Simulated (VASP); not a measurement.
# PtSe2 in VASP: a series of runs

Aim: see how the results for PtSe2 move with the level of theory and the settings. Levels: PBE, PBEsol. Tasks: single point.

Everything below comes from runs of VASP 6.6.1. Logs are shortened: lines on timing, memory, paths and dates and some standing lists are left out, and cuts for length are marked.

## 1. The cell of the first run

The cell holds a slab with vacuum, 3 atoms: a = 3.703 Å, b = 3.703 Å, c = 30.062 Å, α = 90.00°, β = 90.00°, γ = 120.00°.

## 2. Single point, PBE

INCAR reads:

```
SYSTEM = PtSe2
PREC = Accurate
ENCUT = 520
EDIFF = 1E-6
ISMEAR = 0
SIGMA = 0.01
LREAL = .False.
LASPH = .True.
NELM = 60
ALGO = Normal
ISIF = 2
LWAVE = .False.
LCHARG = .False.
LDIPOL = .True.
IDIPOL = 3
DIPOL = 0.5 0.5 0.299
GGA = PE
NBANDS = 18
```

KPOINTS reads:

```
regular mesh
0
Gamma
  12 12 1
  0 0 0
```

POSCAR reads:

```
PtSe2
1.0
    3.7027862523      0.0000000000      0.0000000000
   -1.8513931261      3.2067069593      0.0000000000
    0.0000000000      0.0000000000     30.0620632936
Pt Se
1 2
Direct
    0.0000000000      0.0000000000      0.2993806484
    0.3333333333      0.6666666667      0.3432360092
    0.6666666667      0.3333333333      0.2555252876
```

Potentials or basis: VASP PAW PBE potentials, release 64 (Pt, Se).

Run with:

```console
cat potpaw_PBE.64/Pt/POTCAR potpaw_PBE.64/Se/POTCAR > POTCAR
mpirun -np 1 vasp_std > vasp.out
```

OUTCAR:

```text
SYSTEM = PtSe2
   PREC = Accurate
   ENCUT = 520
   EDIFF = 1E-6
   ISMEAR = 0
   LREAL = .False.
   LASPH = .True.
   NELM = 60
   ISIF = 2
   GGA = PE

 ion  position               nearest neighbor table
   1  0.000  0.000  0.299-   2 2.51   3 2.51   2 2.51   3 2.51   2 2.51   3 2.51
   2  0.333  0.667  0.343-   1 2.51   1 2.51   1 2.51
   3  0.667  0.333  0.256-   1 2.51   1 2.51   1 2.51

  LATTYP: Found a hexagonal cell.
 ALAT       =     3.7027862523
 C/A-ratio  =     8.1187682046

  Lattice vectors:

 A1 = (   3.7027862523,   0.0000000000,   0.0000000000)
 A2 = (  -1.8513931261,   3.2067069593,   0.0000000000)
 A3 = (   0.0000000000,   0.0000000000,  30.0620632936)

Analysis of symmetry for initial positions (statically):
=====================================================================
 Subroutine PRICEL returns:
 Original cell was already a primitive cell.

 Routine SETGRP: Setting up the symmetry group for a
 hexagonal supercell.

 Subroutine GETGRP returns: Found 12 space group operations
 (whereof  6 operations were pure point group operations)
 out of a pool of 24 trial point group operations.

The static configuration has the point symmetry C_3v.
 The point group associated with its full space group is D_3d.

Analysis of symmetry for dynamics (positions and initial velocities):
=====================================================================
 Subroutine PRICEL returns:
 Original cell was already a primitive cell.

 Routine SETGRP: Setting up the symmetry group for a
 hexagonal supercell.

 Subroutine GETGRP returns: Found 12 space group operations
 (whereof  6 operations were pure point group operations)
 out of a pool of 24 trial point group operations.

The dynamic configuration has the point symmetry C_3v.
 The point group associated with its full space group is D_3d.

 Subroutine INISYM returns: Found 12 space group operations
 (whereof  6 operations are pure point group operations),
 and found     1 'primitive' translations

----------------------------------------------------------------------------------------

                                     Primitive cell

  volume of cell :     356.9494

  direct lattice vectors                    reciprocal lattice vectors
     3.702786252  0.000000000  0.000000000     0.270066899  0.155923197  0.000000000
    -1.851393126  3.206706959  0.000000000     0.000000000  0.311846393  0.000000000
     0.000000000  0.000000000 30.062063294     0.000000000  0.000000000  0.033264516

  length of vectors
     3.702786252  3.702786252 30.062063294     0.311846393  0.311846393  0.033264516

  position of ions in fractional coordinates (direct lattice)
     0.000000000  0.000000000  0.299380648
     0.333333333  0.666666667  0.343236009
     0.666666667  0.333333333  0.255525288

  ion indices of the primitive-cell ions
   primitive index   ion index
                 1           1
                 2           2
                 3           3

----------------------------------------------------------------------------------------

 KPOINTS: regular mesh

Automatic generation of k-mesh.
 Grid dimensions read from file:
 generate k-points for:   12   12    1

 Generating k-lattice:

  Cartesian coordinates                     Fractional coordinates (reciprocal lattice)
     0.022505575  0.012993600  0.000000000     0.083333333  0.000000000  0.000000000
     0.000000000  0.025987199  0.000000000     0.000000000  0.083333333  0.000000000
     0.000000000  0.000000000  0.033264516     0.000000000  0.000000000  1.000000000

  Length of vectors
     0.025987199  0.025987199  0.033264516

  Shift w.r.t. Gamma in fractional coordinates (k-lattice)
     0.000000000  0.000000000  0.000000000

 Subroutine IBZKPT returns following result:
 ===========================================

 Found     19 irreducible k-points:

 Following reciprocal coordinates:
            Coordinates               Weight
  0.000000  0.000000  0.000000      1.000000
  0.083333  0.000000  0.000000      6.000000
  0.166667  0.000000  0.000000      6.000000
  0.250000 -0.000000  0.000000      6.000000
  0.333333 -0.000000  0.000000      6.000000
  0.416667 -0.000000  0.000000      6.000000
[... 11 lines left out ...]
  0.333333  0.250000  0.000000     12.000000
  0.333333  0.333333  0.000000      2.000000
   k-points           NKPTS =     19   k-points in BZ     NKDIM =     19   number of bands    NBANDS=     18
   number of dos      NEDOS =    301   number of ions     NIONS =      3
   total plane-waves  NPLWV = 175616
   dimension x,y,z NGX =    28 NGY =   28 NGZ =  224
   dimension x,y,z NGXF=    56 NGYF=   56 NGZF=  448
   ions per type =               1   2
   NGX,Y,Z   is equivalent  to a cutoff of  12.57, 12.57, 12.39 a.u.
   NGXF,Y,Z  is equivalent  to a cutoff of  25.14, 25.14, 24.77 a.u.
 SYSTEM =  PtSe2
   PREC   = accura    normal or accurate (medium, high low for compatibility)
   ISTART =      0    job   : 0-new  1-cont  2-samecut
   ICHARG =      2    charge: 1-file 2-atom 10-const
   ISPIN  =      1    spin polarized calculation?
   LNONCOLLINEAR =      F non collinear calculations
   LSORBIT =      F    spin-orbit coupling
   LASPH  =      T    aspherical Exc in radial PAW
   ENCUT  =  520.0 eV  38.22 Ry    6.18 a.u.   6.88  6.88 55.90*2*pi/ulx,y,z
   NELM   =     60;   NELMIN=  2; NELMDL= -5     # of ELM steps
   EDIFF  = 0.1E-05   stopping-criterion for ELM
   LREAL  =      F    real-space projection
   EDIFFG = 0.1E-04   stopping-criterion for IOM
   NSW    =      0    number of steps for IOM
   IBRION =     -1    ionic relax: 0-MD 1-quasi-New 2-CG
   NFREE  =      0    steps in history (QN), initial steepest desc. (CG)
   ISIF   =      2    stress and relaxation
   ISYM   =      2    0-nonsym 1-usesym 2-fastsym
   POTIM  = 0.5000    time-step for ionic-motion
   TEBEG  =    0.0;   TEEND  =   0.0 temperature during run
   PSTRESS=    0.0 pullay stress
   NELECT =      22.0000    total number of electrons
   NUPDOWN=      -1.0000    fix difference up-down
   EMIN   =  10.00;   EMAX   =-10.00  energy-range for DOS
   EFERMI =   0.00;   METHOD = LEGACY
   ISMEAR =     0;   SIGMA  =   0.01  broadening in eV -4-tet -1-fermi 0-gaus
   EFERMI_NEDOS =   21; number of points for ismear=-14 and -15
   IALGO  =     38    algorithm
   IMIX   =      4    mixing-type and parameters
     AMIX     =   0.40;   BMIX     =  1.00
     AMIX_MAG =   1.60;   BMIX_MAG =  1.00
  volume/ion in A,a.u.               =     118.98       802.94
  Fermi-wavevector in a.u.,A,eV,Ry     =   0.646666  1.222022  5.689646  0.418177
  Thomas-Fermi vector in A             =   1.714723
   LORBIT       =      0    0 simple, 1 ext, 2 COOP (PROOUT), +10 PAW based schemes
   GGA     = PE    functional components
   LHFCALC =     F    Hartree Fock is set to
   AEXX    =    0.0000 exact exchange contribution
   IVDW    =     0    specifies the selected vdW correction
   LEPSILON=     F    determine dielectric tensor
   LRPA    =     F    only Hartree local field effects (RPA)
 non-spin polarized calculation
 Gauss-broadening in eV      SIGMA  =   0.01
  energy-cutoff  :      520.00
  volume of cell :      356.95
 maximum number of plane-waves:      9674
 NGX is ok and might be reduce to    28
   NGX = 13   NGY = 13   NGZ =111

 dipolmoment           0.000000      0.000000     -0.000004 electrons x Angstroem

 number of electron      22.0000000 magnetization

 dipolmoment           0.000000      0.000000      0.000005 electrons x Angstroem

 Free energy of the ion-electron system (eV)
  ---------------------------------------------------
  ext. energy  EPLUGINS =         0.00000000
  ---------------------------------------------------
  free energy    TOTEN  =       -14.28393103 eV

  energy without entropy =      -14.28393103  energy(sigma->0) =      -14.28393103

 E-fermi :  -3.6922     XC(G=0):  -2.2722

 val. band max:       -3.7637673344   @ k =   0.0833   0.0000   0.0000
 cond. band min:      -2.3807152409   @ k =   0.2500  -0.0000   0.0000
 fundamental gap:      1.3830520935
 Fermi energy:        -3.6922050731

 k-point     1 :       0.0000    0.0000    0.0000
  band No.  band energies     occupation
      1     -17.8513      2.00000
      2     -16.0512      2.00000
      3      -8.9412      2.00000
      4      -8.9052      2.00000
      5      -8.9052      2.00000
      6      -6.6694      2.00000
[... 10 lines left out ...]
     17       1.8859      0.00000
     18       2.3163      0.00000

 k-point     2 :       0.0833    0.0000    0.0000
  band No.  band energies     occupation
      1     -17.7754      2.00000
      2     -16.0554      2.00000
      3      -8.9226      2.00000
      4      -8.8636      2.00000
      5      -8.8597      2.00000
      6      -6.7743      2.00000
[... 10 lines left out ...]
     17       2.2235      0.00000
     18       2.4596      0.00000

 k-point     3 :       0.1667    0.0000    0.0000
  band No.  band energies     occupation
      1     -17.5574      2.00000
      2     -16.0679      2.00000
      3      -8.9435      2.00000
      4      -8.7394      2.00000
      5      -8.6482      2.00000
      6      -7.1585      2.00000
[... 10 lines left out ...]
     17       2.5629      0.00000
     18       2.6295      0.00000

 k-point     4 :       0.2500   -0.0000    0.0000
  band No.  band energies     occupation
      1     -17.2286      2.00000
      2     -16.0887      2.00000
      3      -8.9458      2.00000
      4      -8.5960      2.00000
      5      -8.4012      2.00000
      6      -7.7317      2.00000
[... 270 lines left out ...]
      4      -8.6582      2.00000
      5      -8.2170      2.00000
      6      -7.5203      2.00000
[... 10 lines left out ...]
     17       4.6724      0.00000
     18       4.7235      0.00000

 k-point    18 :       0.3333    0.2500    0.0000
  band No.  band energies     occupation
      1     -16.2337      2.00000
      2     -16.1605      2.00000
      3      -9.3281      2.00000
      4      -8.6896      2.00000
      5      -8.3113      2.00000
      6      -7.3609      2.00000
[... 10 lines left out ...]
     17       4.8931      0.00000
     18       5.3255      0.00000

 k-point    19 :       0.3333    0.3333    0.0000
  band No.  band energies     occupation
      1     -16.1658      2.00000
      2     -16.1658      2.00000
      3      -9.0838      2.00000
      4      -8.7109      2.00000
      5      -8.7109      2.00000
      6      -7.2582      2.00000
[... 10 lines left out ...]
     17       5.0196      0.00000
     18       5.2520      0.00000

------------------------ aborting loop because EDIFF is reached ----------------------------------------

 vacuum level on the upper side and lower side of the slab       (xc-potential included)        -0.007        -0.007

  FORCE on cell =-STRESS in cart. coord.  units (eV):
  Direction    XX          YY          ZZ          XY          YZ          ZX
  --------------------------------------------------------------------------------------
  -------------------------------------------------------------------------------------
  Total        1.1960606      1.1960606      0.4455602      0.0000000      0.0000000      0.0000000
  in kB        5.3685506      5.3685506      1.9999090      0.0000000      0.0000000      0.0000000
  external PRESSURE =       4.2456701 kB  Pullay stress =       0.0000000 kB

 VOLUME and BASIS-vectors are now :
 -----------------------------------------------------------------------------
  energy-cutoff  :      520.00
  volume of cell :      356.95
      direct lattice vectors                 reciprocal lattice vectors
     3.702786252  0.000000000  0.000000000     0.270066899  0.155923197  0.000000000
    -1.851393126  3.206706959  0.000000000     0.000000000  0.311846393  0.000000000
     0.000000000  0.000000000 30.062063294     0.000000000  0.000000000  0.033264516

 POSITION                                       TOTAL-FORCE (eV/Angst)
 -----------------------------------------------------------------------------------
      0.00000      0.00000      9.00000        -0.000000      0.000000      0.000000
     -0.00000      2.13780     10.31838         0.000000      0.000000      0.174943
      1.85139      1.06890      7.68162        -0.000000     -0.000000     -0.174943
 -----------------------------------------------------------------------------------
    total drift:                               -0.000000      0.000000      0.000066

  FREE ENERGIE OF THE ION-ELECTRON SYSTEM (eV)
  ---------------------------------------------------
  free  energy   TOTEN  =       -14.2839310322 eV

  energy  without entropy=      -14.2839310322  energy(sigma->0) =      -14.28393103

 vacuum level on the upper side and lower side of the slab         1.886         1.886
```

Wall time 5.8 min (1 thread of Intel Xeon Platinum 8175M at 2.50GHz (Skylake/Cascade Lake), shared host); peak memory 0.49 GiB.

What came out:

```
Free energy            : -14.2839 eV
Largest force          : 0.175 eV/Å
Band gap on the k mesh : 1.38 eV, indirect (least direct gap 1.67 eV)
```

Forces on the atoms (eV/Å):
```
Pt   0.000  0.000  0.000
Se   0.000  0.000  0.175
Se   0.000  0.000 -0.175
```

Caveat: spin-orbit coupling is left out, which moves the levels of the heavy elements.

## 3. Single point, PBEsol

INCAR reads:

```
ALGO = Normal
DIPOL = 0.5 0.5 0.299
EDIFF = 1E-6
ENCUT = 520
GGA = PS
IDIPOL = 3
ISIF = 2
ISMEAR = 0
LASPH = T
LCHARG = F
LDIPOL = T
LREAL = F
LWAVE = F
NBANDS = 18
NELM = 100
PREC = Accurate
SIGMA = 0.01
```

KPOINTS reads:

```
k-points
0
Gamma
  12 12 1
```

POSCAR is that of step 2.

Potentials or basis: VASP PAW PBE potentials, release 64 (Pt, Se).

Run with:

```console
cat potpaw_PBE.64/Pt/POTCAR potpaw_PBE.64/Se/POTCAR > POTCAR
mpirun -np 1 vasp_std > vasp.out
```

Wall time 5.7 min (1 thread of Intel Xeon Platinum 8175M at 2.50GHz (Skylake/Cascade Lake), shared host); peak memory 0.49 GiB.

It converged, with:

| Item | Value |
| --- | --- |
| Free energy | -15.7752 eV |
| Largest force | 0.281 eV/Å |
| Band gap on the k mesh | 1.36 eV, indirect (least direct gap 1.64 eV) |

Forces in eV/Å, atoms in the order of the input:
```
Pt   0.000  0.000  0.000
Se   0.000  0.000 -0.281
Se   0.000  0.000  0.281
```

Levels at points of the mesh, in eV from the valence-band top:
```
           k point  band 9  band 10  band 11  band 12  band 13  band 14
(0.00, 0.00, 0.00)   -0.68     0.00     0.00     2.98     2.98     4.56
(0.50, 0.00, 0.00)   -1.98    -1.84    -1.49     2.41     2.71     4.63
```

Caveat: the PAW data sets were made with another functional, which shifts forces and pressure a little; spin-orbit coupling is left out, which moves the levels of the heavy elements.
